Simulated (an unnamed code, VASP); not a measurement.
## In9As10: VASP beside the unnamed code

```
As In
1.0
     6.08747    0.00000    0.00000
    -3.04373    6.80599    0.00000
     0.00000    0.00000   27.25079
As In
10 9
Direct
  0.04431 0.83982 0.28227
  0.84371 0.05400 0.31829
  0.47684 0.49620 0.37366
  0.20873 0.89120 0.42786
  0.90376 0.30270 0.47278
  0.60087 0.69738 0.52722
  0.31815 0.10895 0.57219
  0.97992 0.50368 0.62621
  0.79024 0.94663 0.68164
  0.20368 0.15977 0.71783
  0.81947 0.46729 0.31552
  0.38870 0.81626 0.34561
  0.09334 0.17794 0.40013
  0.78669 0.59954 0.44893
  0.51514 0.00004 0.49998
  0.18730 0.40023 0.55108
  0.91562 0.82223 0.59983
  0.57247 0.18411 0.65445
  0.35106 0.53203 0.68454
```

Alike in both runs: functional PBEsol; k mesh 6 × 5 × 1; occupations gaussian, width 0.1 eV; no spin polarisation.

The unnamed code relaxed the structure, and its values are those at the end. VASP's run is a single point on that final structure, the one shown.

|  | VASP | unnamed code |
| --- | --- | --- |
| version | VASP 6.6.1 | unnamed code |
| potentials or method | VASP PAW PBE potentials, release 64 (As, In_d) | scalar-relativistic, plane waves, PAW |
| plane-wave cutoff (eV) | 520 | 420 |
| valence electrons in the cell | 167 | 267 |

VASP gave:

- gap on the k mesh at the Fermi level (eV): none
- rms of the force components (eV/Å): 0.008

Task: Estimate the unnamed code's values.

Result: gap on the k mesh at the Fermi level (eV): none; rms of the force components (eV/Å): 0.004.

VASP's potentials were made for PBE, not for PBEsol. A gap of «none» marks a metal or a gap that the smearing closes. VASP's potentials hold 167 valence electrons a cell and the unnamed code's 267, so a difference there can come from the potentials and not from the codes. The unnamed code's warnings: xc potential rough in thin density.

Cost of the runs:

- unnamed code: 22 min of wall time on 4 threads of an Intel Xeon Platinum 8259CL (Skylake/Cascade Lake), started by `dft run input.yaml --threads 4 --pin off --max-ram 10240MiB --backend cpu --events-out ev --progress --plain --runs-dir out`.

Each time is that of a single run on a host shared with other jobs, which can slow it. The unnamed code's time covers its whole relaxation, of 12 steps. The unnamed code was a development build. These times show the scale of the cost.
